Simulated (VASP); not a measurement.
# Zr3Si2 (P6mm) in VASP: single point with PBE

Aim: the single point of Zr3Si2 with PBE.

Program: VASP 6.6.1. These are calculated values, not measurements. Logs are shortened: lines on timing, memory, paths and dates and some standing lists are left out, and cuts for length are marked.

## Step 1: The cell of the first run

Symmetry: P6mm, No. 183, hexagonal system. Conventional cell: a = 5.172 Å, b = 5.172 Å, c = 3.504 Å, α = 90.00°, β = 90.00°, γ = 120.00°. Zr (site symmetry 2mm) has 6 Zr at 2.59 to 3.50 Å and 8 Si at 2.71 to 3.73 Å within 3.8 Å. Within 2.2 Å of Si (site symmetry 6mm) lie 2 Si at 1.64 to 1.86 Å. Within 2.2 Å of Si (site symmetry 6mm) lie 2 Si at 1.64 to 1.86 Å.

The cell was built from a structure type or drawn by symmetry, and may not be a known phase.

## Step 2: Single point, PBE

INCAR

```
  ALGO = Normal
  EDIFF = 1E-7
  ENCUT = 520
  GGA = PE
  ISIF = 2
  ISMEAR = 0
  LASPH = T
  LCHARG = F
  LREAL = F
  LWAVE = F
  NBANDS = 30
  NELM = 60
  PREC = Accurate
  SIGMA = 0.1
```

KPOINTS

```
k-points
0
Gamma
  6 6 6
```

POSCAR

```
Zr3Si2
1.0
    5.1718112600      0.0000000000      0.0000000000
   -2.5859056300      4.4789199300      0.0000000000
    0.0000000000      0.0000000000      3.5043735300
Zr Si
3 2
Direct
    0.5000000000      0.0000000000      0.3414191800
    0.0000000000      0.5000000000      0.3414191800
    0.5000000000      0.5000000000      0.3414191800
    0.0000000000      0.0000000000      0.6412780500
    0.0000000000      0.0000000000      0.1097050500
```

Potentials or basis: VASP PAW PBE potentials, release 64 (Zr_sv, Si).

Run with:

```sh
> cat potpaw_PBE.64/Zr_sv/POTCAR potpaw_PBE.64/Si/POTCAR > POTCAR
> mpirun -np 1 vasp_std > vasp.out
```

OUTCAR:

```text
EDIFF = 1E-7
   ENCUT = 520
   GGA = PE
   ISIF = 2
   ISMEAR = 0
   LASPH = T
   LREAL = F
   NELM = 60
   PREC = Accurate

 ion  position               nearest neighbor table
   1  0.500  0.000  0.341-   2 2.59   3 2.59   3 2.59   2 2.59   5 2.71   5 2.71   4 2.79   4 2.79

   2  0.000  0.500  0.341-   1 2.59   1 2.59   3 2.59   3 2.59   5 2.71   5 2.71   4 2.79   4 2.79

   3  0.500  0.500  0.341-   1 2.59   1 2.59   2 2.59   2 2.59   5 2.71   5 2.71   4 2.79   4 2.79

   4  0.000  0.000  0.641-   5 1.64   5 1.86   2 2.79   3 2.79   2 2.79   3 2.79   1 2.79   1 2.79

   5  0.000  0.000  0.110-   4 1.64   4 1.86   3 2.71   2 2.71   2 2.71   3 2.71   1 2.71   1 2.71

  LATTYP: Found a hexagonal cell.
 ALAT       =     5.1718112600
 C/A-ratio  =     0.6775911482

  Lattice vectors:

 A1 = (   5.1718112600,   0.0000000000,   0.0000000000)
 A2 = (  -2.5859056300,   4.4789199300,   0.0000000000)
 A3 = (   0.0000000000,   0.0000000000,   3.5043735300)

Analysis of symmetry for initial positions (statically):
=====================================================================
 Subroutine PRICEL returns:
 Original cell was already a primitive cell.

 Routine SETGRP: Setting up the symmetry group for a
 hexagonal supercell.

 Subroutine GETGRP returns: Found 12 space group operations
 (whereof 12 operations were pure point group operations)
 out of a pool of 24 trial point group operations.

The static configuration has the point symmetry C_6v.

Analysis of symmetry for dynamics (positions and initial velocities):
=====================================================================
 Subroutine PRICEL returns:
 Original cell was already a primitive cell.

 Routine SETGRP: Setting up the symmetry group for a
 hexagonal supercell.

 Subroutine GETGRP returns: Found 12 space group operations
 (whereof 12 operations were pure point group operations)
 out of a pool of 24 trial point group operations.

The dynamic configuration has the point symmetry C_6v.

 Subroutine INISYM returns: Found 12 space group operations
 (whereof 12 operations are pure point group operations),
 and found     1 'primitive' translations

----------------------------------------------------------------------------------------

                                     Primitive cell

  volume of cell :      81.1758

  direct lattice vectors                    reciprocal lattice vectors
     5.171811260  0.000000000  0.000000000     0.193355857  0.111634056  0.000000000
    -2.585905630  4.478919930  0.000000000     0.000000000  0.223268113  0.000000000
     0.000000000  0.000000000  3.504373530     0.000000000  0.000000000  0.285357708

  length of vectors
     5.171811260  5.171811256  3.504373530     0.223268113  0.223268113  0.285357708

  position of ions in fractional coordinates (direct lattice)
     0.500000000  0.000000000  0.341419180
     1.000000000  0.500000000  0.341419180
     0.500000000  0.500000000  0.341419180
     0.000000000  0.000000000  0.641278050
     0.000000000  0.000000000  0.109705050

  ion indices of the primitive-cell ions
   primitive index   ion index
                 1           1
                 2           2
                 3           3
                 4           4
                 5           5

----------------------------------------------------------------------------------------

 KPOINTS: k-points

Automatic generation of k-mesh.
 Grid dimensions read from file:
 generate k-points for:    6    6    6

 Generating k-lattice:

  Cartesian coordinates                     Fractional coordinates (reciprocal lattice)
     0.032225976  0.018605676  0.000000000     0.166666667 -0.000000000  0.000000000
     0.000000000  0.037211352  0.000000000     0.000000000  0.166666667  0.000000000
     0.000000000  0.000000000  0.047559618     0.000000000  0.000000000  0.166666667

  Length of vectors
     0.037211352  0.037211352  0.047559618

  Shift w.r.t. Gamma in fractional coordinates (k-lattice)
     0.000000000  0.000000000  0.000000000

 Subroutine IBZKPT returns following result:
 ===========================================

 Found     28 irreducible k-points:

 Following reciprocal coordinates:
            Coordinates               Weight
  0.000000  0.000000  0.000000      1.000000
  0.166667  0.000000  0.000000      6.000000
  0.333333  0.000000  0.000000      6.000000
  0.500000  0.000000  0.000000      3.000000
  0.166667  0.166667  0.000000      6.000000
  0.333333  0.166667  0.000000     12.000000
[... 16 lines left out ...]
  0.166667  0.000000  0.500000      6.000000
  0.333333  0.000000  0.500000      6.000000
 [... further k-points ...]
   k-points           NKPTS =     28   k-points in BZ     NKDIM =     28   number of bands    NBANDS=     30
   number of dos      NEDOS =    301   number of ions     NIONS =      5
   total plane-waves  NPLWV =  44800
   dimension x,y,z NGX =    40 NGY =   40 NGZ =   28
   dimension x,y,z NGXF=    80 NGYF=   80 NGZF=   56
   ions per type =               3   2
   NGX,Y,Z   is equivalent  to a cutoff of  12.86, 12.86, 13.28 a.u.
   NGXF,Y,Z  is equivalent  to a cutoff of  25.72, 25.72, 26.57 a.u.
 SYSTEM =  unknown system
   PREC   = accura    normal or accurate (medium, high low for compatibility)
   ISTART =      0    job   : 0-new  1-cont  2-samecut
   ICHARG =      2    charge: 1-file 2-atom 10-const
   ISPIN  =      1    spin polarized calculation?
   LNONCOLLINEAR =      F non collinear calculations
   LSORBIT =      F    spin-orbit coupling
   LASPH  =      T    aspherical Exc in radial PAW
   ENCUT  =  520.0 eV  38.22 Ry    6.18 a.u.   9.62  9.62  6.52*2*pi/ulx,y,z
   NELM   =     60;   NELMIN=  2; NELMDL= -5     # of ELM steps
   EDIFF  = 0.1E-06   stopping-criterion for ELM
   LREAL  =      F    real-space projection
   EDIFFG = 0.1E-05   stopping-criterion for IOM
   NSW    =      0    number of steps for IOM
   IBRION =     -1    ionic relax: 0-MD 1-quasi-New 2-CG
   NFREE  =      0    steps in history (QN), initial steepest desc. (CG)
   ISIF   =      2    stress and relaxation
   ISYM   =      2    0-nonsym 1-usesym 2-fastsym
   POTIM  = 0.5000    time-step for ionic-motion
   TEBEG  =    0.0;   TEEND  =   0.0 temperature during run
   PSTRESS=    0.0 pullay stress
   NELECT =      44.0000    total number of electrons
   NUPDOWN=      -1.0000    fix difference up-down
   EMIN   =  10.00;   EMAX   =-10.00  energy-range for DOS
   EFERMI =   0.00;   METHOD = LEGACY
   ISMEAR =     0;   SIGMA  =   0.10  broadening in eV -4-tet -1-fermi 0-gaus
   EFERMI_NEDOS =   21; number of points for ismear=-14 and -15
   IALGO  =     38    algorithm
   IMIX   =      4    mixing-type and parameters
     AMIX     =   0.40;   BMIX     =  1.00
     AMIX_MAG =   1.60;   BMIX_MAG =  1.00
  volume/ion in A,a.u.               =      16.24       109.56
  Fermi-wavevector in a.u.,A,eV,Ry     =   1.334802  2.522411 24.241461  1.781697
  Thomas-Fermi vector in A             =   2.463556
   LORBIT       =      0    0 simple, 1 ext, 2 COOP (PROOUT), +10 PAW based schemes
   GGA     = PE    functional components
   LHFCALC =     F    Hartree Fock is set to
   AEXX    =    0.0000 exact exchange contribution
   IVDW    =     0    specifies the selected vdW correction
   LEPSILON=     F    determine dielectric tensor
   LRPA    =     F    only Hartree local field effects (RPA)
 non-spin polarized calculation
 Gauss-broadening in eV      SIGMA  =   0.10
  energy-cutoff  :      520.00
  volume of cell :       81.18
 maximum number of plane-waves:      2227
 NGX is ok and might be reduce to    40
   NGX = 19   NGY = 19   NGZ = 13

 number of electron      44.0000001 magnetization

 Free energy of the ion-electron system (eV)
  ---------------------------------------------------
  ext. energy  EPLUGINS =         0.00000000
  ---------------------------------------------------
  free energy    TOTEN  =       -25.25229238 eV

  energy without entropy =      -25.23549819  energy(sigma->0) =      -25.24389528

 E-fermi :  11.4184     XC(G=0): -11.7494

 val. band max:       11.3781348964   @ k =   0.3333   0.1667   0.5000
 cond. band min:      11.4210966727   @ k =   0.3333   0.3333   0.1667
 fundamental gap:      0.0429617762
 Fermi energy:        11.4183857343

 k-point     1 :       0.0000    0.0000    0.0000
  band No.  band energies     occupation
      1     -37.1361      2.00000
      2     -36.4187      2.00000
      3     -36.4187      2.00000
      4     -17.1819      2.00000
      5     -15.9090      2.00000
      6     -15.9090      2.00000
[... 22 lines left out ...]
     29      15.1231      0.00000
     30      15.1231      0.00000

 k-point     2 :       0.1667    0.0000    0.0000
  band No.  band energies     occupation
      1     -37.0966      2.00000
      2     -36.4646      2.00000
      3     -36.4193      2.00000
      4     -17.0143      2.00000
      5     -15.8871      2.00000
      6     -15.7804      2.00000
[... 22 lines left out ...]
     29      15.0263      0.00000
     30      15.0841      0.00000

 k-point     3 :       0.3333    0.0000    0.0000
  band No.  band energies     occupation
      1     -36.9931      2.00000
      2     -36.5807      2.00000
      3     -36.4204      2.00000
      4     -16.6364      2.00000
      5     -15.7342      2.00000
      6     -15.4210      2.00000
[... 22 lines left out ...]
     29      14.8473      0.00000
     30      14.9697      0.00000

 k-point     4 :       0.5000    0.0000    0.0000
  band No.  band energies     occupation
      1     -36.9082      2.00000
      2     -36.6721      2.00000
      3     -36.4210      2.00000
      4     -16.4495      2.00000
      5     -15.2428      2.00000
      6     -15.1178      2.00000
[... 616 lines left out ...]
     29      15.5424      0.00000
     30      15.5425      0.00000

 k-point    23 :       0.1667    0.0000    0.5000
  band No.  band energies     occupation
      1     -37.0783      2.00000
      2     -36.4493      2.00000
      3     -36.4042      2.00000
      4     -16.9787      2.00000
      5     -15.8488      2.00000
      6     -15.7445      2.00000
[... 22 lines left out ...]
     29      15.9871      0.00000
     30      16.2963      0.00000

 k-point    24 :       0.3333    0.0000    0.5000
  band No.  band energies     occupation
      1     -36.9753      2.00000
      2     -36.5649      2.00000
      3     -36.4054      2.00000
      4     -16.6018      2.00000
      5     -15.6949      2.00000
      6     -15.3883      2.00000
[... 22 lines left out ...]
     29      16.0709      0.00000
     30      16.7000      0.00000

 [... further k-points ...]

------------------------ aborting loop because EDIFF is reached ----------------------------------------

  FORCE on cell =-STRESS in cart. coord.  units (eV):
  Direction    XX          YY          ZZ          XY          YZ          ZX
  --------------------------------------------------------------------------------------
  -------------------------------------------------------------------------------------
  Total       21.5953355     21.5953354     63.8230123     -0.0000000     -0.0000000     -0.0000000
  in kB      426.2301628    426.2301619   1259.6837393     -0.0000000     -0.0000000     -0.0000000
  external PRESSURE =     704.0480214 kB  Pullay stress =       0.0000000 kB

 VOLUME and BASIS-vectors are now :
 -----------------------------------------------------------------------------
  energy-cutoff  :      520.00
  volume of cell :       81.18
      direct lattice vectors                 reciprocal lattice vectors
     5.171811260  0.000000000  0.000000000     0.193355857  0.111634056  0.000000000
    -2.585905630  4.478919930  0.000000000     0.000000000  0.223268113  0.000000000
     0.000000000  0.000000000  3.504373530     0.000000000  0.000000000  0.285357708

 POSITION                                       TOTAL-FORCE (eV/Angst)
 -----------------------------------------------------------------------------------
      2.58591      0.00000      1.19646         0.000000     -0.000000      0.065294
     -1.29295      2.23946      1.19646         0.000000     -0.000000      0.065294
      1.29295      2.23946      1.19646         0.000000     -0.000000      0.065294
      0.00000      0.00000      2.24728        -0.000000     -0.000000    -15.871451
      0.00000      0.00000      0.38445        -0.000000      0.000000     15.675569
 -----------------------------------------------------------------------------------
    total drift:                                0.000000      0.000000     -0.000025

  FREE ENERGIE OF THE ION-ELECTRON SYSTEM (eV)
  ---------------------------------------------------
  free  energy   TOTEN  =       -25.2522923804 eV

  energy  without entropy=      -25.2354981890  energy(sigma->0) =      -25.24389528
```

Run time: 46 s. Hardware: 1 thread of AMD EPYC 9R45 (Zen 5), shared host; peak memory 0.2 GiB.

Results:

```yaml
Free_energy: -25.2523 eV
Pressure: 70.4 GPa
Largest_force: 15.871 eV/Å
Band_gap_on_the_k_mesh: zero (bands 22 and 23 overlap by 1.32 eV)
```

Forces on the atoms (eV/Å):
```
Zr    0.000   0.000   0.065
Zr    0.000   0.000   0.065
Zr    0.000   0.000   0.065
Si    0.000   0.000 -15.871
Si    0.000   0.000  15.676
```

Caveat: the cell stands under pressure; forces of over 1 eV/Å act on the atoms, so gaps and moduli don't describe the material at rest.
